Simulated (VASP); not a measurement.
# Si (P-1) in VASP: a series of runs

Si is run at these levels: PBE0, PBEsol-based global hybrid with 25 % exact exchange; tasks: single point.

Program: VASP 6.6.1. These are calculated values, not measurements. Logs are shortened: lines on timing, memory, paths and dates and some standing lists are left out, and cuts for length are marked.

## 1. The cell of the first run

The typed cell holds 1 atom: a = 2.622 Å, b = 2.745 Å, c = 2.618 Å, α = 102.53°, β = 99.83°, γ = 125.45°.

## 2. Single point, PBE0

POSCAR reads:

```
Si
1.0
   -1.6322467100      1.6887678500      1.1666669100
    1.7308028500     -1.6932995100      1.2936920400
    1.6246017100      1.6856545100     -1.1722508300
Si
1
Direct
    0.0000000000      0.0000000000      0.0000000000
```

INCAR.step1 reads:

```
ALGO = Normal
EDIFF = 1E-5
ENCUT = 520
GGA = PE
ISIF = 2
ISMEAR = -1
LASPH = T
LCHARG = F
LREAL = F
LWAVE = T
NBANDS = 8
NELM = 60
PREC = Accurate
SIGMA = 0.05
```

INCAR.step2 reads:

```
AEXX = 0.25
ALGO = Normal
EDIFF = 1E-6
ENCUT = 520
GGA = PE
ISIF = 2
ISMEAR = -1
ISTART = 1
LASPH = T
LCHARG = F
LHFCALC = T
LREAL = F
LWAVE = F
NBANDS = 8
NELM = 60
PREC = Accurate
PRECFOCK = Normal
SIGMA = 0.05
```

KPOINTS reads:

```
k-points
0
Gamma
  7 7 6
```

Potentials or basis: VASP PAW PBE potentials, release 64 (Si).

The run is started by

```bash
$ cat potpaw_PBE.64/Si/POTCAR > POTCAR
$ cp INCAR.step1 INCAR
$ mpirun -np 1 vasp_std > vasp.out
$ cp INCAR.step2 INCAR
$ mpirun -np 1 vasp_std > vasp.out
```

OUTCAR:

```text
AEXX = 0.25
   EDIFF = 1E-6
   ENCUT = 520
   GGA = PE
   ISIF = 2
   ISMEAR = -1
   ISTART = 1
   LASPH = T
   LHFCALC = T
   LREAL = F
   NELM = 60
   PREC = Accurate
   PRECFOCK = Normal

 ion  position               nearest neighbor table
   1  0.000  0.000  0.000-

  LATTYP: Found a triclinic cell.
 ALAT       =     4.5080021996
 B/A-ratio  =     0.5462145275
 C/A-ratio  =     0.7485434769
 COS(alpha) =     0.0035845061
 COS(beta)  =     0.3789219790
 COS(gamma) =     0.8490195419

  Lattice vectors:

 A1 = (   1.8293589900,  -1.6978311700,   3.7540509900)
 A2 = (   0.0985561400,  -0.0045316600,   2.4603589500)
 A3 = (   0.0076450000,  -3.3744223600,   0.0055839200)

Analysis of symmetry for initial positions (statically):
=====================================================================
 Subroutine PRICEL returns:
 Original cell was already a primitive cell.

 Routine SETGRP: Setting up the symmetry group for a
 triclinic supercell.

 Subroutine GETGRP returns: Found  2 space group operations
 (whereof  2 operations were pure point group operations)
 out of a pool of  2 trial point group operations.

The static configuration has the point symmetry S_2 .

Analysis of symmetry for dynamics (positions and initial velocities):
=====================================================================
 Subroutine PRICEL returns:
 Original cell was already a primitive cell.

 Routine SETGRP: Setting up the symmetry group for a
 triclinic supercell.

 Subroutine GETGRP returns: Found  2 space group operations
 (whereof  2 operations were pure point group operations)
 out of a pool of  2 trial point group operations.

The dynamic configuration has the point symmetry S_2 .

 Subroutine INISYM returns: Found  2 space group operations
 (whereof  2 operations are pure point group operations),
 and found     1 'primitive' translations

----------------------------------------------------------------------------------------

                                     Primitive cell

  volume of cell :      13.9085

  direct lattice vectors                    reciprocal lattice vectors
    -1.632246710  1.688767850  1.166666910    -0.014073878  0.296989545  0.407555541
     1.730802850 -1.693299510  1.293692040     0.283730534  0.001296585  0.395081575
     1.624601710  1.685654510 -1.172250830     0.299117217  0.297005767 -0.011434880

  length of vectors
     2.622456454  2.745283379  2.618192860     0.504482292  0.486409445  0.421680319

  position of ions in fractional coordinates (direct lattice)
     0.000000000  0.000000000  0.000000000

  ion indices of the primitive-cell ions
   primitive index   ion index
                 1           1

----------------------------------------------------------------------------------------

 KPOINTS: k-points

Automatic generation of k-mesh.
 Grid dimensions read from file:
 generate k-points for:    7    7    6

 Generating k-lattice:

  Cartesian coordinates                     Fractional coordinates (reciprocal lattice)
    -0.002010554  0.042427078  0.058222220     0.142857143  0.000000000 -0.000000000
     0.040532933  0.000185226  0.056440225     0.000000000  0.142857143  0.000000000
     0.049852870  0.049500961 -0.001905813     0.000000000 -0.000000000  0.166666667

  Length of vectors
     0.072068899  0.069487064  0.070280053

  Shift w.r.t. Gamma in fractional coordinates (k-lattice)
     0.000000000  0.000000000  0.000000000

 Subroutine IBZKPT returns following result:
 ===========================================

 Found    148 irreducible k-points:

 Following reciprocal coordinates:
            Coordinates               Weight
  0.000000  0.000000  0.000000      1.000000
  0.142857  0.000000 -0.000000      2.000000
  0.285714  0.000000 -0.000000      2.000000
  0.428571 -0.000000 -0.000000      2.000000
  0.000000  0.142857  0.000000      2.000000
  0.142857  0.142857 -0.000000      2.000000
[... 16 lines left out ...]
 -0.428571  0.428571  0.000000      2.000000
 -0.285714  0.428571  0.000000      2.000000
 [... further k-points ...]
   k-points           NKPTS =    148   k-points in BZ     NKDIM =    294   number of bands    NBANDS=      8
   number of dos      NEDOS =    301   number of ions     NIONS =      1
   total plane-waves  NPLWV =   8000
   dimension x,y,z NGX =    20 NGY =   20 NGZ =   20
   dimension x,y,z NGXF=    40 NGYF=   40 NGZF=   40
   ions per type =               1
   NGX,Y,Z   is equivalent  to a cutoff of  12.68, 12.11, 12.70 a.u.
   NGXF,Y,Z  is equivalent  to a cutoff of  25.36, 24.22, 25.40 a.u.
 SYSTEM =  unknown system
   PREC   = accura    normal or accurate (medium, high low for compatibility)
   ISTART =      1    job   : 0-new  1-cont  2-samecut
   ICHARG =      0    charge: 1-file 2-atom 10-const
   ISPIN  =      1    spin polarized calculation?
   LNONCOLLINEAR =      F non collinear calculations
   LSORBIT =      F    spin-orbit coupling
   LASPH  =      T    aspherical Exc in radial PAW
   ENCUT  =  520.0 eV  38.22 Ry    6.18 a.u.   4.88  5.10  4.87*2*pi/ulx,y,z
   NELM   =     60;   NELMIN=  2; NELMDL=  0     # of ELM steps
   EDIFF  = 0.1E-05   stopping-criterion for ELM
   LREAL  =      F    real-space projection
   EDIFFG = 0.1E-04   stopping-criterion for IOM
   NSW    =      0    number of steps for IOM
   IBRION =     -1    ionic relax: 0-MD 1-quasi-New 2-CG
   NFREE  =      0    steps in history (QN), initial steepest desc. (CG)
   ISIF   =      2    stress and relaxation
   ISYM   =      3    0-nonsym 1-usesym 2-fastsym
   POTIM  = 0.5000    time-step for ionic-motion
   TEBEG  =    0.0;   TEEND  =   0.0 temperature during run
   PSTRESS=    0.0 pullay stress
   NELECT =       4.0000    total number of electrons
   NUPDOWN=      -1.0000    fix difference up-down
   EMIN   =  10.00;   EMAX   =-10.00  energy-range for DOS
   EFERMI =   0.00;   METHOD = LEGACY
   ISMEAR =    -1;   SIGMA  =   0.05  broadening in eV -4-tet -1-fermi 0-gaus
   EFERMI_NEDOS =   21; number of points for ismear=-14 and -15
   IALGO  =     38    algorithm
   IMIX   =      1    mixing-type and parameters
     AMIX     =   0.40;   BMIX     =  1.00
     AMIX_MAG =   1.60;   BMIX_MAG =  1.00
  volume/ion in A,a.u.               =      13.91        93.86
  Fermi-wavevector in a.u.,A,eV,Ry     =   1.080609  2.042054 15.887725  1.167715
  Thomas-Fermi vector in A             =   2.216604
   LORBIT       =      0    0 simple, 1 ext, 2 COOP (PROOUT), +10 PAW based schemes
   GGA     = PE    functional components
   LHFCALC =     T    Hartree Fock is set to
   PRECFOCK=normal    Normal, Fast or Accurate (Low or Medium for compatibility)
   ENCUT4O =  -1.0   cutoff for four orbital integrals eV
   NKREDX  =     1    reduce k-point grid by
   NKREDY  =     1    reduce k-point grid by
   NKREDZ  =     1    reduce k-point grid by
   AEXX    =    0.2500 exact exchange contribution
   HFSCREEN=    0.0000 screening length (either q_TF or 0.3 A-1)
   HFSCREENC=   0.0000 screening length for correlation (either q_TF or 0.3 A-1)
   ENCUTFOCK=  -1.0 apply spherical cutoff to Coloumb kernel
   IVDW    =     0    specifies the selected vdW correction
   LEPSILON=     F    determine dielectric tensor
   LRPA    =     F    only Hartree local field effects (RPA)
 non-spin polarized calculation
  energy-cutoff  :      520.00
  volume of cell :       13.91
 maximum number of plane-waves:       387
  NGX = 16; NGY = 16; NGZ = 16

 number of electron       4.0000000 magnetization

 Free energy of the ion-electron system (eV)
  ---------------------------------------------------
  ext. energy  EPLUGINS =         0.00000000
  ---------------------------------------------------
  free energy    TOTEN  =        -6.13159820 eV

  energy without entropy =       -6.13110623  energy(sigma->0) =       -6.13135222

 E-fermi :  10.7254     XC(G=0):  -8.9065

 val. band max:       10.7247914684   @ k =  -0.2857  -0.2857   0.3333
 cond. band min:      11.1509923169   @ k =   0.2857   0.4286   0.3333
 fundamental gap:      0.4262008485
 Fermi energy:        10.7253653977

 k-point     1 :       0.0000    0.0000    0.0000
  band No.  band energies     occupation
      1      -6.5572      2.00000
      2      20.1235      0.00000
      3      20.6476      0.00000
      4      20.8618      0.00000
      5      23.3236      0.00000
      6      27.7398      0.00000
      7      29.3751      0.00000
      8      29.7164      0.00000

 k-point     2 :       0.1429    0.0000   -0.0000
  band No.  band energies     occupation
      1      -5.7278      2.00000
      2      17.4555      0.00000
      3      19.3681      0.00000
      4      21.6228      0.00000
      5      23.9541      0.00000
      6      25.4532      0.00000
      7      27.2585      0.00000
      8      29.0056      0.00000

 k-point     3 :       0.2857    0.0000   -0.0000
  band No.  band energies     occupation
      1      -3.2498      2.00000
      2      14.3549      0.00000
      3      15.7647      0.00000
      4      18.4395      0.00000
      5      20.4098      0.00000
      6      24.4759      0.00000
      7      29.8533      0.00000
      8      30.3768      0.00000

 k-point     4 :       0.4286   -0.0000   -0.0000
  band No.  band energies     occupation
      1       0.8385      2.00000
      2       6.7029      2.00000
      3      15.3607      0.00000
      4      17.5132      0.00000
      5      18.7164      0.00000
      6      21.9404      0.00000
      7      29.8705      0.00000
      8      32.9459      0.00000

 k-point     5 :       0.0000    0.1429    0.0000
  band No.  band energies     occupation
      1      -5.7862      2.00000
      2      17.9501      0.00000
      3      19.4542      0.00000
      4      20.3534      0.00000
      5      23.6330      0.00000
      6      26.6588      0.00000
      7      26.6912      0.00000
      8      29.0480      0.00000

 k-point     6 :       0.1429    0.1429   -0.0000
  band No.  band energies     occupation
      1      -3.9340      2.00000
      2      15.5730      0.00000
      3      17.1652      0.00000
      4      18.3311      0.00000
      5      22.7650      0.00000
      6      23.6963      0.00000
      7      26.9611      0.00000
      8      28.8184      0.00000

 k-point     7 :       0.2857    0.1429   -0.0000
  band No.  band energies     occupation
      1      -0.4524      2.00000
      2       9.5249      2.00000
      3      12.9498      0.00000
      4      17.1823      0.00000
      5      21.7509      0.00000
      6      23.9624      0.00000
      7      26.8253      0.00000
      8      31.6681      0.00000
[... 133 lines left out ...]
 k-point    20 :       0.1429    0.4286   -0.0000
  band No.  band energies     occupation
      1       2.3955      2.00000
      2       4.2640      2.00000
      3      12.4092      0.00000
      4      17.8798      0.00000
      5      20.4898      0.00000
      6      25.4959      0.00000
      7      29.3870      0.00000
      8      35.4299      0.00000

 k-point    21 :       0.2857    0.4286   -0.0000
  band No.  band energies     occupation
      1       0.7434      2.00000
      2       5.9188      2.00000
      3       9.8580      2.00000
      4      19.5427      0.00000
      5      22.3017      0.00000
      6      26.8979      0.00000
      7      32.4792      0.00000
      8      33.9233      0.00000

 k-point    22 :       0.4286    0.4286   -0.0000
  band No.  band energies     occupation
      1       0.2411      2.00000
      2       2.0964      2.00000
      3      17.0929      0.00000
      4      22.2743      0.00000
      5      24.9325      0.00000
      6      26.8235      0.00000
      7      29.1436      0.00000
      8      32.7124      0.00000

 k-point    23 :      -0.4286    0.4286    0.0000
  band No.  band energies     occupation
      1      -1.5418      2.00000
      2       2.8617      2.00000
      3      23.3620      0.00000
      4      23.7133      0.00000
      5      24.3562      0.00000
      6      26.8017      0.00000
      7      28.5057      0.00000
      8      29.7546      0.00000

 k-point    24 :      -0.2857    0.4286    0.0000
  band No.  band energies     occupation
      1      -2.5143      2.00000
      2       6.1688      2.00000
      3      17.2776      0.00000
      4      21.2964      0.00000
      5      24.1164      0.00000
      6      28.2016      0.00000
      7      29.6376      0.00000
      8      32.4575      0.00000

 [... further k-points ...]
[... 5 lines left out ...]
  --------------------------------------------------------------------------------------
  -------------------------------------------------------------------------------------
  Total        0.0577041     -0.3464850      0.9979934      0.0948249      0.4569765      0.6186528
  in kB        6.6471859    -39.9131290    114.9632329     10.9232937     52.6411233     71.2653230
  external PRESSURE =      27.2324299 kB  Pullay stress =       0.0000000 kB

 VOLUME and BASIS-vectors are now :
 -----------------------------------------------------------------------------
  energy-cutoff  :      520.00
  volume of cell :       13.91
      direct lattice vectors                 reciprocal lattice vectors
    -1.632246710  1.688767850  1.166666910    -0.014073878  0.296989545  0.407555541
     1.730802850 -1.693299510  1.293692040     0.283730534  0.001296585  0.395081575
     1.624601710  1.685654510 -1.172250830     0.299117217  0.297005767 -0.011434880

 POSITION                                       TOTAL-FORCE (eV/Angst)
 -----------------------------------------------------------------------------------
      0.00000      0.00000      0.00000         0.000000      0.000000     -0.000000
 -----------------------------------------------------------------------------------
    total drift:                                0.000000      0.000000     -0.000000

  FREE ENERGIE OF THE ION-ELECTRON SYSTEM (eV)
  ---------------------------------------------------
  free  energy   TOTEN  =        -6.1315982034 eV

  energy  without entropy=       -6.1311062318  energy(sigma->0) =       -6.13135222
```

It took 43 min on 1 thread of AMD EPYC, shared host; peak memory 0.11 GiB.

Results:

* Free energy: -6.1316 eV
* Pressure: 2.7 GPa
* Band gap on the k mesh: zero (bands 2 and 3 overlap by 13.31 eV)

Caveat: the k points lie up to 0.44 Å⁻¹ apart, too coarse for converged energies and pressures of a metal; the PAW data sets were made with another functional, which shifts forces and pressure a little.

## 3. Single point, PBEsol-based global hybrid with 25 % exact exchange

POSCAR is that of step 2.

INCAR.step1 reads:

```
  PREC = Accurate
  ENCUT = 520
  EDIFF = 1E-5
  ISMEAR = -1
  SIGMA = 0.05
  LREAL = F
  LASPH = T
  NELM = 80
  ALGO = Normal
  ISIF = 2
  LWAVE = T
  LCHARG = F
  GGA = PE
  NBANDS = 8
```

INCAR.step2 reads:

```
  PREC = Accurate
  ENCUT = 520
  EDIFF = 1E-6
  ISMEAR = -1
  SIGMA = 0.05
  LREAL = F
  LASPH = T
  NELM = 80
  ALGO = Normal
  ISIF = 2
  LWAVE = F
  LCHARG = F
  GGA = PS
  LHFCALC = T
  AEXX = 0.25
  PRECFOCK = Normal
  ISTART = 1
  NBANDS = 8
```

KPOINTS reads:

```
regular mesh
0
Gamma
  7 7 6
```

Potentials or basis: VASP PAW PBE potentials, release 64 (Si).

The run is started by

```bash
$ cat potpaw_PBE.64/Si/POTCAR > POTCAR
$ cp INCAR.step1 INCAR
$ mpirun -np 1 vasp_std > vasp.out
$ cp INCAR.step2 INCAR
$ mpirun -np 1 vasp_std > vasp.out
```

It took 39 min on 1 thread of AMD EPYC, shared host; peak memory 0.11 GiB.

Results (log left out):

* Free energy: -6.4137 eV
* Pressure: 1.5 GPa
* Band gap on the k mesh: zero (bands 2 and 3 overlap by 13.32 eV)

Stress tensor (GPa, compression positive):
```
-0.54  1.10  7.13
 1.10 -5.21  5.25
 7.13  5.25 10.22
```

Levels at points of the mesh, in eV from the Fermi level:
```
           k point  band 1  band 2  band 3  band 4  band 5  band 6
(0.00, 0.00, 0.00)  -17.28    9.41    9.90   10.12   12.59   16.98
(0.00, 0.00, 0.50)  -11.03   -9.29   12.47   12.88   13.82   16.03
```

Caveat: the k points lie up to 0.44 Å⁻¹ apart, too coarse for converged energies and pressures of a metal; the PAW data sets were made with another functional, which shifts forces and pressure a little.

The gap in the log of VASP goes by the Fermi energy; the results here count the filled bands.